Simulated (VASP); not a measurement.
Set up this calculation in VASP 6.6.1, as the native input.

* Task: single point
* Functional: BLYP
* Dispersion: D3(BJ)
* Potentials or basis: VASP PAW PBE potentials, release 64 (Gd, Cl)
* Cutoff: 520 eV
* k mesh: 3 × 3 × 6
* Occupations: gaussian, width 0.02 eV
* Spin: collinear spin, ferromagnetic start
* Starting moments: [7.0, 7.0, 0.0, 0.0, 0.0, 0.0, 0.0, 0.0] μB
* Dipole correction: no
* Further INCAR settings: ALGO = Normal; EDIFF = 1e-06; NBANDS = 53

The structure of GdCl3 lies in POSCAR:

```
GdCl3
1.0
    7.3002647255      0.0000000000      0.0000000000
   -3.6501323627      6.3222147066      0.0000000000
    0.0000000000      0.0000000000      4.1454560665
Gd Cl
2 6
Direct
    0.3333333333      0.6666666667      0.2500000000
    0.6666666667      0.3333333333      0.7500000000
    0.3838053708      0.2977546287      0.2500000000
    0.0860507421      0.3838053708      0.7500000000
    0.7022453713      0.0860507421      0.2500000000
    0.6161946292      0.7022453713      0.7500000000
    0.9139492579      0.6161946292      0.2500000000
    0.2977546287      0.9139492579      0.7500000000
```

These files were run (other wordings do the same):

INCAR

```
PREC = Accurate ; ENCUT = 520
EDIFF = 1E-6 ; ISMEAR = 0
SIGMA = 0.02 ; LREAL = F
LASPH = T ; NELM = 150
ALGO = Normal ; ISIF = 2
LWAVE = F ; LCHARG = F
ISPIN = 2 ; MAGMOM = 7 7 0 0 0 0 0 0
LORBIT = 11 ; LMAXMIX = 6
GGA = B5 ; ALDAX = 1.0
AGGAX = 1.0 ; AGGAC = 1.0
ALDAC = 0.0 ; IVDW = 12
VDW_S6 = 1.0 ; VDW_S8 = 2.6996
VDW_A1 = 0.4298 ; VDW_A2 = 4.2359
NBANDS = 53
```

KPOINTS

```
Automatic mesh
0
Gamma
  3 3 6
```

Potentials or basis: VASP PAW PBE potentials, release 64 (Gd, Cl).

The run is started by

```bash
$ cat potpaw_PBE.64/Gd/POTCAR potpaw_PBE.64/Cl/POTCAR > POTCAR
$ mpirun -np 1 vasp_std > vasp.out
```

Results of the run:

```json
{"Pressure": "-0.2 GPa", "Largest force": "0.005 eV/Å", "Band gap on the k mesh": "1.99 eV (least direct gap 2.03 eV)", "Net moment": "14.00 μB per cell", "Site moments": "Gd +6.78; Cl +0.00 μB", "Valence electrons inside the program's atomic spheres": "Gd 15.04; Cl 5.19", "Dispersion energy per atom": "-0.617 eV"}
```

Caveat: the PAW data sets were made with another functional, which shifts forces and pressure a little; spin-orbit coupling is left out, which moves the levels of the heavy elements; semilocal functionals describe open f shells poorly, which spoils levels, moments and volumes.

Wall time 17 min on 1 thread of AMD EPYC 9R45 96-Core Processor (Zen 5), on a shared host, peak memory 0.47 GiB.
